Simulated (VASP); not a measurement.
# LaNbF3 (I4mm) in VASP: single point with PBE

Aim: the single point of LaNbF3 with PBE.

Everything below comes from runs of VASP 6.6.1. Logs are shortened: lines on timing, memory, paths and dates and some standing lists are left out, and cuts for length are marked.

## (1) The cell of the first run

It takes space group I4mm (No. 107, tetragonal). Conventional cell: a = 4.107 Å, b = 4.107 Å, c = 10.937 Å, α = 90.00°, β = 90.00°, γ = 90.00°. La (site symmetry 4mm) has 8 F at 2.71 to 3.23 Å and 4 Nb at 2.96 Å within 3.6 Å. Nb (site symmetry 4mm) has 5 F at 1.99 to 2.37 Å within 2.6 Å. F (site symmetry 2mm) has 2 Nb at 2.37 Å and 2 La at 2.71 Å and 6 F at 2.90 to 3.08 Å within 3.1 Å. F (site symmetry 4mm) has 1 Nb at 1.99 Å within 2.6 Å.

The cell was generated, and may not be a known phase.

## (2) Single point, PBE

File INCAR:

```
SYSTEM = LaNbF3
PREC = Accurate ; ENCUT = 600
EDIFF = 1E-6 ; ISMEAR = 0
SIGMA = 0.2 ; LREAL = .FALSE.
LASPH = .TRUE. ; NELM = 200
ALGO = Normal ; ISIF = 2
LWAVE = .FALSE. ; LCHARG = .FALSE.
GGA = PE ; NBANDS = 30
GGA_COMPAT = .FALSE. ; LMAXMIX = 6
```

File KPOINTS:

```
Automatic mesh
0
G
  5 5 5
  0 0 0
```

File POSCAR:

```
LaNbF3
1.0
   -2.0535612406      2.0535612406      5.4684046401
    2.0535612406     -2.0535612406      5.4684046401
    2.0535612406      2.0535612406     -5.4684046401
La Nb F
1 1 3
Direct
    0.9338696854      0.9338696854      0.0000000000
    0.3802781175      0.3802781175      0.0000000000
    0.7722514665      0.2722514665      0.5000000000
    0.2722514665      0.7722514665      0.5000000000
    0.5622873641      0.5622873641      0.0000000000
```

Potentials or basis: VASP PAW PBE potentials, release 64 (La, Nb_sv, F).

Started as:

```
$ cat potpaw_PBE.64/La/POTCAR potpaw_PBE.64/Nb_sv/POTCAR potpaw_PBE.64/F/POTCAR > POTCAR
$ mpirun -np 1 vasp_std > vasp.out
```

OUTCAR:

```text
SYSTEM = LaNbF3
   PREC = Accurate
   ENCUT = 600
   EDIFF = 1E-6
   ISMEAR = 0
   LREAL = .FALSE.
   LASPH = .TRUE.
   NELM = 200
   ISIF = 2
   GGA = PE

 ion  position               nearest neighbor table
   1  0.934  0.934  0.000-   3 2.71   4 2.71   3 2.71   4 2.71   2 2.96   2 2.96   2 2.96   2 2.96

   2  0.380  0.380  0.000-   5 1.99   4 2.37   3 2.37   4 2.37   3 2.37   1 2.96   1 2.96   1 2.96
                             1 2.96
   3  0.772  0.272  0.500-   2 2.37   2 2.37   1 2.71   1 2.71
   4  0.272  0.772  0.500-   2 2.37   2 2.37   1 2.71   1 2.71
   5  0.562  0.562  0.000-   2 1.99

  LATTYP: Found a body centered tetragonal cell.
 ALAT       =     4.1071224812
 C/A-ratio  =     2.6628885139

  Lattice vectors:

 A1 = (  -2.0535612406,   2.0535612406,   5.4684046401)
 A2 = (   2.0535612406,  -2.0535612406,   5.4684046401)
 A3 = (   2.0535612406,   2.0535612406,  -5.4684046401)

Analysis of symmetry for initial positions (statically):
=====================================================================
 Subroutine PRICEL returns:
 Original cell was already a primitive cell.

 Routine SETGRP: Setting up the symmetry group for a
 body centered tetragonal supercell.

 Subroutine GETGRP returns: Found  8 space group operations
 (whereof  8 operations were pure point group operations)
 out of a pool of 16 trial point group operations.

The static configuration has the point symmetry C_4v.

Analysis of symmetry for dynamics (positions and initial velocities):
=====================================================================
 Subroutine PRICEL returns:
 Original cell was already a primitive cell.

 Routine SETGRP: Setting up the symmetry group for a
 body centered tetragonal supercell.

 Subroutine GETGRP returns: Found  8 space group operations
 (whereof  8 operations were pure point group operations)
 out of a pool of 16 trial point group operations.

The dynamic configuration has the point symmetry C_4v.

 Subroutine INISYM returns: Found  8 space group operations
 (whereof  8 operations are pure point group operations),
 and found     1 'primitive' translations

----------------------------------------------------------------------------------------

                                     Primitive cell

  volume of cell :      92.2435

  direct lattice vectors                    reciprocal lattice vectors
    -2.053561241  2.053561241  5.468404640     0.000000000  0.243479469  0.091434346
     2.053561241 -2.053561241  5.468404640     0.243479469  0.000000000  0.091434346
     2.053561241  2.053561241 -5.468404640     0.243479469  0.243479469  0.000000000

  length of vectors
     6.191742634  6.191742634  6.191742634     0.260081701  0.260081701  0.344331967

  position of ions in fractional coordinates (direct lattice)
     0.933869685  0.933869685  0.000000000
     0.380278117  0.380278117  0.000000000
     0.772251467  0.272251467  0.500000000
     0.272251467  0.772251467  0.500000000
     0.562287364  0.562287364  0.000000000

  ion indices of the primitive-cell ions
   primitive index   ion index
                 1           1
                 2           2
                 3           3
                 4           4
                 5           5

----------------------------------------------------------------------------------------

 KPOINTS: Automatic mesh

Automatic generation of k-mesh.
 Grid dimensions read from file:
 generate k-points for:    5    5    5

 Generating k-lattice:

  Cartesian coordinates                     Fractional coordinates (reciprocal lattice)
     0.000000000  0.048695894  0.018286869     0.200000000  0.000000000  0.000000000
     0.048695894  0.000000000  0.018286869     0.000000000  0.200000000  0.000000000
     0.048695894  0.048695894  0.000000000     0.000000000  0.000000000  0.200000000

  Length of vectors
     0.052016340  0.052016340  0.068866393

  Shift w.r.t. Gamma in fractional coordinates (k-lattice)
     0.000000000  0.000000000  0.000000000

 Subroutine IBZKPT returns following result:
 ===========================================

 Found     18 irreducible k-points:

 Following reciprocal coordinates:
            Coordinates               Weight
  0.000000  0.000000  0.000000      1.000000
  0.200000  0.000000  0.000000      8.000000
  0.400000  0.000000  0.000000      8.000000
  0.200000  0.200000  0.000000      8.000000
  0.400000  0.200000  0.000000     16.000000
 -0.400000  0.200000  0.000000     16.000000
[... 10 lines left out ...]
 -0.400000  0.400000  0.400000      4.000000
 -0.400000 -0.400000  0.400000      2.000000
   k-points           NKPTS =     18   k-points in BZ     NKDIM =     18   number of bands    NBANDS=     30
   number of dos      NEDOS =    301   number of ions     NIONS =      5
   total plane-waves  NPLWV = 125000
   dimension x,y,z NGX =    50 NGY =   50 NGZ =   50
   dimension x,y,z NGXF=   100 NGYF=  100 NGZF=  100
   ions per type =               1   1   3
   NGX,Y,Z   is equivalent  to a cutoff of  13.42, 13.42, 13.42 a.u.
   NGXF,Y,Z  is equivalent  to a cutoff of  26.85, 26.85, 26.85 a.u.
 SYSTEM =  LaNbF3
   PREC   = accura    normal or accurate (medium, high low for compatibility)
   ISTART =      0    job   : 0-new  1-cont  2-samecut
   ICHARG =      2    charge: 1-file 2-atom 10-const
   ISPIN  =      1    spin polarized calculation?
   LNONCOLLINEAR =      F non collinear calculations
   LSORBIT =      F    spin-orbit coupling
   LASPH  =      T    aspherical Exc in radial PAW
   ENCUT  =  600.0 eV  44.10 Ry    6.64 a.u.  12.37 12.37 12.37*2*pi/ulx,y,z
   NELM   =    200;   NELMIN=  2; NELMDL= -5     # of ELM steps
   EDIFF  = 0.1E-05   stopping-criterion for ELM
   LREAL  =      F    real-space projection
   EDIFFG = 0.1E-04   stopping-criterion for IOM
   NSW    =      0    number of steps for IOM
   IBRION =     -1    ionic relax: 0-MD 1-quasi-New 2-CG
   NFREE  =      0    steps in history (QN), initial steepest desc. (CG)
   ISIF   =      2    stress and relaxation
   ISYM   =      2    0-nonsym 1-usesym 2-fastsym
   POTIM  = 0.5000    time-step for ionic-motion
   TEBEG  =    0.0;   TEEND  =   0.0 temperature during run
   PSTRESS=    0.0 pullay stress
   NELECT =      45.0000    total number of electrons
   NUPDOWN=      -1.0000    fix difference up-down
   EMIN   =  10.00;   EMAX   =-10.00  energy-range for DOS
   EFERMI =   0.00;   METHOD = LEGACY
   ISMEAR =     0;   SIGMA  =   0.20  broadening in eV -4-tet -1-fermi 0-gaus
   EFERMI_NEDOS =   21; number of points for ismear=-14 and -15
   IALGO  =     38    algorithm
   IMIX   =      4    mixing-type and parameters
     AMIX     =   0.40;   BMIX     =  1.00
     AMIX_MAG =   1.60;   BMIX_MAG =  1.00
  volume/ion in A,a.u.               =      18.45       124.50
  Fermi-wavevector in a.u.,A,eV,Ry     =   1.288745  2.435375 22.597425  1.660864
  Thomas-Fermi vector in A             =   2.420680
   LORBIT       =      0    0 simple, 1 ext, 2 COOP (PROOUT), +10 PAW based schemes
   GGA     = PE    functional components
   LHFCALC =     F    Hartree Fock is set to
   AEXX    =    0.0000 exact exchange contribution
   IVDW    =     0    specifies the selected vdW correction
   LEPSILON=     F    determine dielectric tensor
   LRPA    =     F    only Hartree local field effects (RPA)
 non-spin polarized calculation
 Gauss-broadening in eV      SIGMA  =   0.20
  energy-cutoff  :      600.00
  volume of cell :       92.24
 maximum number of plane-waves:      3090
 NGX is ok and might be reduce to    50

 number of electron      44.9999994 magnetization

 Free energy of the ion-electron system (eV)
  ---------------------------------------------------
  ext. energy  EPLUGINS =         0.00000000
  ---------------------------------------------------
  free energy    TOTEN  =       -29.75152193 eV

  energy without entropy =      -29.69575662  energy(sigma->0) =      -29.72363927

 E-fermi :   6.2081     XC(G=0):  -9.3808

 val. band max:        6.2062602265   @ k =  -0.2000   0.4000   0.2000
 cond. band min:       6.2824131907   @ k =   0.4000   0.0000   0.0000
 fundamental gap:      0.0761529642
 Fermi energy:         6.2080662889

 k-point     1 :       0.0000    0.0000    0.0000
  band No.  band energies     occupation
      1     -49.7162      2.00000
      2     -26.7048      2.00000
      3     -26.2476      2.00000
      4     -25.7234      2.00000
      5     -25.7234      2.00000
      6     -18.7746      2.00000
[... 22 lines left out ...]
     29       8.3179      0.00000
     30       8.3872      0.00000

 k-point     2 :       0.2000    0.0000    0.0000
  band No.  band energies     occupation
      1     -49.7157      2.00000
      2     -26.7529      2.00000
      3     -26.2633      2.00000
      4     -25.7201      2.00000
      5     -25.6569      2.00000
      6     -18.7412      2.00000
[... 22 lines left out ...]
     29       8.3002      0.00000
     30       8.4092      0.00000

 k-point     3 :       0.4000    0.0000    0.0000
  band No.  band energies     occupation
      1     -49.7148      2.00000
      2     -26.8287      2.00000
      3     -26.2716      2.00000
      4     -25.7146      2.00000
      5     -25.5684      2.00000
      6     -18.6689      2.00000
[... 22 lines left out ...]
     29       8.3145      0.00000
     30       8.4811      0.00000

 k-point     4 :       0.2000    0.2000    0.0000
  band No.  band energies     occupation
      1     -49.7151      2.00000
      2     -26.7579      2.00000
      3     -26.2665      2.00000
      4     -25.7495      2.00000
      5     -25.6263      2.00000
      6     -18.6973      2.00000
[... 22 lines left out ...]
     29       8.3343      0.00000
     30       8.4131      0.00000

 k-point     5 :       0.4000    0.2000    0.0000
  band No.  band energies     occupation
      1     -49.7143      2.00000
      2     -26.7713      2.00000
      3     -26.2678      2.00000
      4     -25.7481      2.00000
      5     -25.6242      2.00000
      6     -18.6207      2.00000
[... 22 lines left out ...]
     29       8.3655      0.00000
     30       8.4013      0.00000
[... 328 lines left out ...]
     29       8.2971      0.00000
     30       8.4109      0.00000

 k-point    16 :      -0.2000   -0.2000    0.2000
  band No.  band energies     occupation
      1     -49.7162      2.00000
      2     -26.7048      2.00000
      3     -26.2478      2.00000
      4     -25.7234      2.00000
      5     -25.7234      2.00000
      6     -18.7584      2.00000
[... 22 lines left out ...]
     29       8.3168      0.00000
     30       8.3876      0.00000

 k-point    17 :      -0.4000    0.4000    0.4000
  band No.  band energies     occupation
      1     -49.7157      2.00000
      2     -26.7527      2.00000
      3     -26.2641      2.00000
      4     -25.7201      2.00000
      5     -25.6569      2.00000
      6     -18.6975      2.00000
[... 22 lines left out ...]
     29       8.3592      0.00000
     30       8.4003      0.00000

 k-point    18 :      -0.4000   -0.4000    0.4000
  band No.  band energies     occupation
      1     -49.7162      2.00000
      2     -26.7047      2.00000
      3     -26.2483      2.00000
      4     -25.7234      2.00000
      5     -25.7234      2.00000
      6     -18.7291      2.00000
[... 22 lines left out ...]
     29       8.3837      0.00000
     30       8.3882      0.00000

------------------------ aborting loop because EDIFF is reached ----------------------------------------

  FORCE on cell =-STRESS in cart. coord.  units (eV):
  Direction    XX          YY          ZZ          XY          YZ          ZX
  --------------------------------------------------------------------------------------
  -------------------------------------------------------------------------------------
  Total       -0.2793599     -0.2793599      0.3407016      0.0000000      0.0000000      0.0000000
  in kB       -4.8522001     -4.8522001      5.9176432      0.0000000      0.0000000      0.0000000
  external PRESSURE =      -1.2622523 kB  Pullay stress =       0.0000000 kB

 VOLUME and BASIS-vectors are now :
 -----------------------------------------------------------------------------
  energy-cutoff  :      600.00
  volume of cell :       92.24
      direct lattice vectors                 reciprocal lattice vectors
    -2.053561241  2.053561241  5.468404640     0.000000000  0.243479469  0.091434346
     2.053561241 -2.053561241  5.468404640     0.243479469  0.000000000  0.091434346
     2.053561241  2.053561241 -5.468404640     0.243479469  0.243479469  0.000000000

 POSITION                                       TOTAL-FORCE (eV/Angst)
 -----------------------------------------------------------------------------------
      0.00000      0.00000     10.21355        -0.000000     -0.000000      0.041506
      0.00000      0.00000      4.15903         0.000000      0.000000     -0.005675
      0.00000      2.05356      2.97756        -0.000000      0.000000     -0.018914
      2.05356      0.00000      2.97756         0.000000     -0.000000     -0.018914
      0.00000      0.00000      6.14963         0.000000      0.000000      0.001998
 -----------------------------------------------------------------------------------
    total drift:                                0.000001      0.000001     -0.000266

  FREE ENERGIE OF THE ION-ELECTRON SYSTEM (eV)
  ---------------------------------------------------
  free  energy   TOTEN  =       -29.7515219300 eV

  energy  without entropy=      -29.6957566153  energy(sigma->0) =      -29.72363927
```

Wall time 2.5 min (1 thread of Intel Xeon (Emerald Rapids), shared host); peak memory 0.4 GiB.

What came out:

* Free energy: -29.7515 eV
* Pressure: -0.1 GPa
* Largest force: 0.042 eV/Å
* Band gap on the k mesh: zero (an odd number of electrons rules out a gap without spin polarisation)

Forces on the atoms (eV/Å):
```
La   0.000  0.000  0.042
Nb   0.000  0.000 -0.006
F    0.000  0.000 -0.019
F    0.000  0.000 -0.019
F    0.000  0.000  0.002
```

Caveat: spin-orbit coupling is left out, which moves the levels of the heavy elements; an odd number of electrons without spin polarisation forces a metal; a magnetic or distorted state may lie lower.

The gap in the log of VASP goes by the Fermi energy; the results here count the filled bands.